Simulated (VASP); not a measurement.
# ZnSe in VASP: further runs

Runs on ZnSe. Level: PBE+D3(BJ). Tasks: single point.

All numbers are computed with VASP 6.6.1; they aren't measurements. Logs are shortened: lines on timing, memory, paths and dates and some standing lists are left out, and cuts for length are marked.

## 1. The cell of the first run

The cell holds a slab with vacuum, 2 atoms: a = 4.269 Å, b = 4.269 Å, c = 28.000 Å, α = 90.00°, β = 90.00°, γ = 120.00°.

## 2. Single point, PBE+D3(BJ)

The input, INCAR:

```
SYSTEM = ZnSe
PREC = Accurate ; ENCUT = 400
EDIFF = 1E-6 ; ISMEAR = 0
SIGMA = 0.02 ; LREAL = .False.
LASPH = .True. ; NELM = 120
ALGO = Normal ; ISIF = 2
LWAVE = .False. ; LCHARG = .True.
LDIPOL = .True. ; IDIPOL = 3
DIPOL = 0.5 0.5 0.500 ; GGA = PE
IVDW = 12 ; LELF = .True.
LVHAR = .True. ; LVACPOTAV = .True.
NBANDS = 16 ; GGA_COMPAT = .False.
NELMDL = -8
```

The input, KPOINTS:

```
regular mesh
0
Gamma
  9 9 1
  0 0 0
```

The input, POSCAR:

```
ZnSe
1.0
    4.2690000000      0.0000000000      0.0000000000
   -2.1345000000      3.6970624487      0.0000000000
    0.0000000000      0.0000000000     28.0000000000
Zn Se
1 1
Direct
    0.3333333333      0.6666666667      0.5101964286
    0.6666666667      0.3333333333      0.4898035714
```

Potentials or basis: VASP PAW PBE potentials, release 64 (Zn, Se).

Launch:

```
$ cat potpaw_PBE.64/Zn/POTCAR potpaw_PBE.64/Se/POTCAR > POTCAR
$ mpirun -np 1 vasp_std > vasp.out
```

OUTCAR:

```text
SYSTEM = ZnSe
   PREC = Accurate
   ENCUT = 400
   EDIFF = 1E-6
   ISMEAR = 0
   LREAL = .False.
   LASPH = .True.
   NELM = 120
   ISIF = 2
   GGA = PE
   IVDW = 12
   NELMDL = -8
 IVDW          = 12

 ion  position               nearest neighbor table
   1  0.333  0.667  0.510-   2 2.53   2 2.53   2 2.53
   2  0.667  0.333  0.490-   1 2.53   1 2.53   1 2.53

  LATTYP: Found a hexagonal cell.
 ALAT       =     4.2690000000
 C/A-ratio  =     6.5589130944

  Lattice vectors:

 A1 = (   4.2690000000,   0.0000000000,   0.0000000000)
 A2 = (  -2.1345000000,   3.6970624487,   0.0000000000)
 A3 = (   0.0000000000,   0.0000000000,  28.0000000000)

Analysis of symmetry for initial positions (statically):
=====================================================================
 Subroutine PRICEL returns:
 Original cell was already a primitive cell.

 Routine SETGRP: Setting up the symmetry group for a
 hexagonal supercell.

 Subroutine GETGRP returns: Found  6 space group operations
 (whereof  6 operations were pure point group operations)
 out of a pool of 24 trial point group operations.

The static configuration has the point symmetry C_3v.

Analysis of symmetry for dynamics (positions and initial velocities):
=====================================================================
 Subroutine PRICEL returns:
 Original cell was already a primitive cell.

 Routine SETGRP: Setting up the symmetry group for a
 hexagonal supercell.

 Subroutine GETGRP returns: Found  6 space group operations
 (whereof  6 operations were pure point group operations)
 out of a pool of 24 trial point group operations.

The dynamic configuration has the point symmetry C_3v.

 Subroutine INISYM returns: Found  6 space group operations
 (whereof  6 operations are pure point group operations),
 and found     1 'primitive' translations

----------------------------------------------------------------------------------------

                                     Primitive cell

  volume of cell :     441.9173

  direct lattice vectors                    reciprocal lattice vectors
     4.269000000  0.000000000  0.000000000     0.234246896  0.135242509  0.000000000
    -2.134500000  3.697062449  0.000000000     0.000000000  0.270485017  0.000000000
     0.000000000  0.000000000 28.000000000     0.000000000  0.000000000  0.035714286

  length of vectors
     4.269000000  4.269000000 28.000000000     0.270485017  0.270485017  0.035714286

  position of ions in fractional coordinates (direct lattice)
     0.333333333  0.666666667  0.510196429
     0.666666667  0.333333333  0.489803571

  ion indices of the primitive-cell ions
   primitive index   ion index
                 1           1
                 2           2

----------------------------------------------------------------------------------------

 KPOINTS: regular mesh

Automatic generation of k-mesh.
 Grid dimensions read from file:
 generate k-points for:    9    9    1

 Generating k-lattice:

  Cartesian coordinates                     Fractional coordinates (reciprocal lattice)
     0.026027433  0.015026945  0.000000000     0.111111111  0.000000000  0.000000000
     0.000000000  0.030053891  0.000000000     0.000000000  0.111111111  0.000000000
     0.000000000  0.000000000  0.035714286     0.000000000  0.000000000  1.000000000

  Length of vectors
     0.030053891  0.030053891  0.035714286

  Shift w.r.t. Gamma in fractional coordinates (k-lattice)
     0.000000000  0.000000000  0.000000000

 Subroutine IBZKPT returns following result:
 ===========================================

 Found     12 irreducible k-points:

 Following reciprocal coordinates:
            Coordinates               Weight
  0.000000  0.000000  0.000000      1.000000
  0.111111  0.000000  0.000000      6.000000
  0.222222  0.000000  0.000000      6.000000
  0.333333  0.000000  0.000000      6.000000
  0.444444  0.000000  0.000000      6.000000
  0.111111  0.111111  0.000000      6.000000
  0.222222  0.111111  0.000000     12.000000
  0.333333  0.111111  0.000000     12.000000
  0.444444  0.111111  0.000000      6.000000
  0.222222  0.222222  0.000000      6.000000
  0.333333  0.222222  0.000000     12.000000
  0.333333  0.333333  0.000000      2.000000
   k-points           NKPTS =     12   k-points in BZ     NKDIM =     12   number of bands    NBANDS=     16
   number of dos      NEDOS =    301   number of ions     NIONS =      2
   total plane-waves  NPLWV = 150528
   dimension x,y,z NGX =    28 NGY =   28 NGZ =  192
   dimension x,y,z NGXF=    56 NGYF=   56 NGZF=  384
   ions per type =               1   1
   NGX,Y,Z   is equivalent  to a cutoff of  10.90, 10.90, 11.40 a.u.
   NGXF,Y,Z  is equivalent  to a cutoff of  21.81, 21.81, 22.80 a.u.
 SYSTEM =  ZnSe
   PREC   = accura    normal or accurate (medium, high low for compatibility)
   ISTART =      0    job   : 0-new  1-cont  2-samecut
   ICHARG =      2    charge: 1-file 2-atom 10-const
   ISPIN  =      1    spin polarized calculation?
   LNONCOLLINEAR =      F non collinear calculations
   LSORBIT =      F    spin-orbit coupling
   LASPH  =      T    aspherical Exc in radial PAW
   ENCUT  =  400.0 eV  29.40 Ry    5.42 a.u.   6.96  6.96 45.66*2*pi/ulx,y,z
   NELM   =    120;   NELMIN=  2; NELMDL= -8     # of ELM steps
   EDIFF  = 0.1E-05   stopping-criterion for ELM
   LREAL  =      F    real-space projection
   EDIFFG = 0.1E-04   stopping-criterion for IOM
   NSW    =      0    number of steps for IOM
   IBRION =     -1    ionic relax: 0-MD 1-quasi-New 2-CG
   NFREE  =      0    steps in history (QN), initial steepest desc. (CG)
   ISIF   =      2    stress and relaxation
   ISYM   =      2    0-nonsym 1-usesym 2-fastsym
   POTIM  = 0.5000    time-step for ionic-motion
   TEBEG  =    0.0;   TEEND  =   0.0 temperature during run
   PSTRESS=    0.0 pullay stress
   NELECT =      18.0000    total number of electrons
   NUPDOWN=      -1.0000    fix difference up-down
   EMIN   =  10.00;   EMAX   =-10.00  energy-range for DOS
   EFERMI =   0.00;   METHOD = LEGACY
   ISMEAR =     0;   SIGMA  =   0.02  broadening in eV -4-tet -1-fermi 0-gaus
   EFERMI_NEDOS =   21; number of points for ismear=-14 and -15
   IALGO  =     38    algorithm
   IMIX   =      4    mixing-type and parameters
     AMIX     =   0.40;   BMIX     =  1.00
     AMIX_MAG =   1.60;   BMIX_MAG =  1.00
  volume/ion in A,a.u.               =     220.96      1491.10
  Fermi-wavevector in a.u.,A,eV,Ry     =   0.563273  1.064431  4.316803  0.317276
  Thomas-Fermi vector in A             =   1.600344
   LORBIT       =      0    0 simple, 1 ext, 2 COOP (PROOUT), +10 PAW based schemes
   GGA     = PE    functional components
   LHFCALC =     F    Hartree Fock is set to
   AEXX    =    0.0000 exact exchange contribution
   IVDW    =    12    specifies the selected vdW correction
   LEPSILON=     F    determine dielectric tensor
   LRPA    =     F    only Hartree local field effects (RPA)
 non-spin polarized calculation
 Gauss-broadening in eV      SIGMA  =   0.02
  energy-cutoff  :      400.00
  volume of cell :      441.92
 maximum number of plane-waves:      8073
 NGX is ok and might be reduce to    28
   NGX = 13   NGY = 13   NGZ = 91

 dipolmoment           0.000000      0.000000      0.000004 electrons x Angstroem

 number of electron      18.0000001 magnetization

 dipolmoment           0.000000      0.000000     -0.097159 electrons x Angstroem

 Free energy of the ion-electron system (eV)
  ---------------------------------------------------
  ext. energy  EPLUGINS =         0.00000000
  ---------------------------------------------------
  free energy    TOTEN  =        -5.32866726 eV

  energy without entropy =       -5.32866726  energy(sigma->0) =       -5.32866726

 E-fermi :  -5.0404     XC(G=0):  -1.4586

 val. band max:       -5.1342888090   @ k =   0.0000   0.0000   0.0000
 cond. band min:      -3.6290814112   @ k =   0.0000   0.0000   0.0000
 fundamental gap:      1.5052073978
 Fermi energy:        -5.0403730572

 k-point     1 :       0.0000    0.0000    0.0000
  band No.  band energies     occupation
      1     -16.7038      2.00000
      2     -11.0455      2.00000
      3     -11.0455      2.00000
      4     -10.8603      2.00000
      5     -10.8436      2.00000
      6     -10.8436      2.00000
[... 8 lines left out ...]
     15       1.3637      0.00000
     16       1.3637      0.00000

 k-point     2 :       0.1111    0.0000    0.0000
  band No.  band energies     occupation
      1     -16.6612      2.00000
      2     -11.0434      2.00000
      3     -11.0326      2.00000
      4     -10.8565      2.00000
      5     -10.8426      2.00000
      6     -10.8417      2.00000
[... 8 lines left out ...]
     15       1.2420      0.00000
     16       1.6242      0.00000

 k-point     3 :       0.2222    0.0000    0.0000
  band No.  band energies     occupation
      1     -16.5492      2.00000
      2     -11.0300      2.00000
      3     -11.0006      2.00000
      4     -10.8642      2.00000
      5     -10.8378      2.00000
      6     -10.8154      2.00000
[... 8 lines left out ...]
     15       1.5877      0.00000
     16       2.0130      0.00000

 k-point     4 :       0.3333    0.0000    0.0000
  band No.  band energies     occupation
      1     -16.4142      2.00000
      2     -11.0019      2.00000
      3     -10.9674      2.00000
      4     -10.8731      2.00000
      5     -10.8269      2.00000
      6     -10.7640      2.00000
[... 8 lines left out ...]
     15       2.3699      0.00000
     16       2.6337      0.00000
[... 96 lines left out ...]
 k-point    10 :       0.2222    0.2222    0.0000
  band No.  band energies     occupation
      1     -16.3533      2.00000
      2     -10.9891      2.00000
      3     -10.9525      2.00000
      4     -10.8761      2.00000
      5     -10.8271      2.00000
      6     -10.7212      2.00000
[... 8 lines left out ...]
     15       2.3198      0.00000
     16       2.7365      0.00000

 k-point    11 :       0.3333    0.2222    0.0000
  band No.  band energies     occupation
      1     -16.2815      2.00000
      2     -10.9662      2.00000
      3     -10.9447      2.00000
      4     -10.8788      2.00000
      5     -10.8220      2.00000
      6     -10.6542      2.00000
[... 8 lines left out ...]
     15       3.0187      0.00000
     16       3.3180      0.00000

 k-point    12 :       0.3333    0.3333    0.0000
  band No.  band energies     occupation
      1     -16.2566      2.00000
      2     -10.9553      2.00000
      3     -10.9434      2.00000
      4     -10.8813      2.00000
      5     -10.8231      2.00000
      6     -10.6238      2.00000
[... 8 lines left out ...]
     15       3.4874      0.00000
     16       3.6069      0.00000

------------------------ aborting loop because EDIFF is reached ----------------------------------------

 Edisp (eV)   -0.23908

 E8    (eV) :    -0.1064

  FORCE on cell =-STRESS in cart. coord.  units (eV):
  Direction    XX          YY          ZZ          XY          YZ          ZX
  --------------------------------------------------------------------------------------
  -------------------------------------------------------------------------------------
  Total      -3.21505    -3.21505    -0.42805     0.00000     0.00000     0.00000
  in kB     -11.65621   -11.65621    -1.55191     0.00000     0.00000     0.00000
  external pressure =       -8.29 kB  Pullay stress =        0.00 kB

 VOLUME and BASIS-vectors are now :
 -----------------------------------------------------------------------------
  energy-cutoff  :      400.00
  volume of cell :      441.92
      direct lattice vectors                 reciprocal lattice vectors
     4.269000000  0.000000000  0.000000000     0.234246896  0.135242509  0.000000000
    -2.134500000  3.697062449  0.000000000     0.000000000  0.270485017  0.000000000
     0.000000000  0.000000000 28.000000000     0.000000000  0.000000000  0.035714286

 POSITION                                       TOTAL-FORCE (eV/Angst)
 -----------------------------------------------------------------------------------
     -0.00000      2.46471     14.28550        -0.000000      0.000000     -0.628796
      2.13450      1.23235     13.71450         0.000000     -0.000000      0.628796
 -----------------------------------------------------------------------------------
    total drift:                                0.000003     -0.000001      0.000753

  FREE ENERGIE OF THE ION-ELECTRON SYSTEM (eV)
  ---------------------------------------------------
  free  energy   TOTEN  =        -5.5677484359 eV

  energy  without entropy=       -5.5677484359  energy(sigma->0) =       -5.56774844

 vacuum level on the upper side and lower side of the slab         0.157         1.271
```

Wall time 2.2 min (1 thread of Intel Xeon 8481C, shared host); peak memory 0.4 GiB.

Results:

| Property | Result |
| --- | --- |
| Free energy | -5.5677 eV |
| Largest force | 0.629 eV/Å |
| Band gap on the k mesh | 1.51 eV |
| Dispersion energy per atom | -0.120 eV |

Forces in eV/Å, atoms in the order of the input:
```
Zn   0.000  0.000 -0.629
Se   0.000  0.000  0.629
```

## 3. Single point, PBE+D3(BJ)

This run uses another cell than the first one.

The input, INCAR:

```
PREC = Accurate ; ENCUT = 400
EDIFF = 1E-6 ; ISMEAR = 0
SIGMA = 0.02 ; LREAL = False
LASPH = True ; NELM = 120
ALGO = Normal ; ISIF = 2
LWAVE = False ; LCHARG = False
LDIPOL = True ; IDIPOL = 3
DIPOL = 0.5 0.5 0.500 ; GGA = PE
IVDW = 12 ; NBANDS = 16
GGA_COMPAT = False ; NELMDL = -8
```

The input, KPOINTS:

```
Automatic mesh
0
Gamma
  9 9 1
```

The input, POSCAR:

```
ZnSe
1.0
    4.1380000000      0.0000000000      0.0000000000
   -2.0690000000      3.5836131208      0.0000000000
    0.0000000000      0.0000000000     28.0000000000
Zn Se
1 1
Direct
    0.3333333333      0.6666666667      0.5178571429
    0.6666666667      0.3333333333      0.4821428571
```

Potentials or basis: VASP PAW PBE potentials, release 64 (Zn, Se).

Launch:

```
$ cat potpaw_PBE.64/Zn/POTCAR potpaw_PBE.64/Se/POTCAR > POTCAR
$ mpirun -np 1 vasp_std > vasp.out
```

It took 2.4 min on 1 thread of Intel Xeon 8481C, shared host; peak memory 0.4 GiB.

Results (log left out):

* Free energy: -5.2450 eV
* Largest force: 1.769 eV/Å
* Band gap on the k mesh: 1.43 eV
* Dispersion energy per atom: -0.128 eV

Forces in eV/Å, atoms in the order of the input:
```
Zn   0.000  0.000 -1.769
Se   0.000  0.000  1.769
```

Levels at points of the mesh, in eV from the valence-band top:
```csv
k point,band 5,band 6,band 7,band 8,band 9,band 10,band 11,band 12,band 13,band 14
"(0.00, 0.00, 0.00)",-6.04,-6.04,-2.52,0.00,0.00,1.43,3.34,4.28,4.85,5.72
```

## 4. Single point, PBE+D3(BJ)

This run uses another cell than the first one.

The input, INCAR:

```
SYSTEM = ZnSe
PREC = Accurate ; ENCUT = 400
EDIFF = 1E-6 ; ISMEAR = 0
SIGMA = 0.02 ; LREAL = .False.
LASPH = .True. ; NELM = 120
ALGO = Normal ; ISIF = 2
LWAVE = .False. ; LCHARG = .False.
LDIPOL = .True. ; IDIPOL = 3
DIPOL = 0.5 0.5 0.500 ; GGA = PE
IVDW = 12 ; NBANDS = 16
GGA_COMPAT = .False. ; NELMDL = -8
```

The input, KPOINTS:

```
Automatic mesh
0
Gamma
  9 9 1
  0 0 0
```

The input, POSCAR:

```
ZnSe
1.0
    4.0730000000      0.0000000000      0.0000000000
   -2.0365000000      3.5273214696      0.0000000000
    0.0000000000      0.0000000000     28.0000000000
Zn Se
1 1
Direct
    0.3333333333      0.6666666667      0.5051071429
    0.6666666667      0.3333333333      0.4948928571
```

Launch:

```
$ cat potpaw_PBE.64/Zn/POTCAR potpaw_PBE.64/Se/POTCAR > POTCAR
$ mpirun -np 1 vasp_std > vasp.out
```

Run time: 2 min. Hardware: 1 thread of Intel Xeon 8481C, shared host; peak memory 0.41 GiB.

It converged, with:

| Item | Value |
| --- | --- |
| Free energy | -5.8147 eV |
| Largest force | 0.015 eV/Å |
| Band gap on the k mesh | 1.87 eV |
| Dispersion energy per atom | -0.135 eV |

Forces on the atoms (eV/Å):
```
Zn   0.000  0.000 -0.015
Se   0.000  0.000  0.015
```

Levels at points of the mesh, in eV from the valence-band top:
```tsv
k point	band 5	band 6	band 7	band 8	band 9	band 10	band 11	band 12	band 13	band 14
(0.00, 0.00, 0.00)	-5.88	-5.82	-1.51	0.00	0.00	1.87	4.92	5.72	5.79	6.30
```

## 5. Overview

```tsv
cell	gap on the mesh (eV)	largest force (eV/Å)
a = 4.269, b = 4.269, c = 28.000 Å, angles 90.0, 90.0, 120.0°, 2 atoms, atomic positions A	1.51	0.63
a = 4.138, b = 4.138, c = 28.000 Å, angles 90.0, 90.0, 120.0°, 2 atoms, atomic positions B	1.43	1.77
a = 4.073, b = 4.073, c = 28.000 Å, angles 90.0, 90.0, 120.0°, 2 atoms, atomic positions C	1.87	0.01
```

Alike in all rows: task single point; level PBE+D3(BJ); potentials or basis VASP PAW PBE potentials, release 64 (Zn, Se); no spin polarisation; k mesh 9 × 9 × 1; cutoff (eV) 400; smearing gaussian 0.02 eV.

Absolute energies hang on the potentials; compare differences alone.
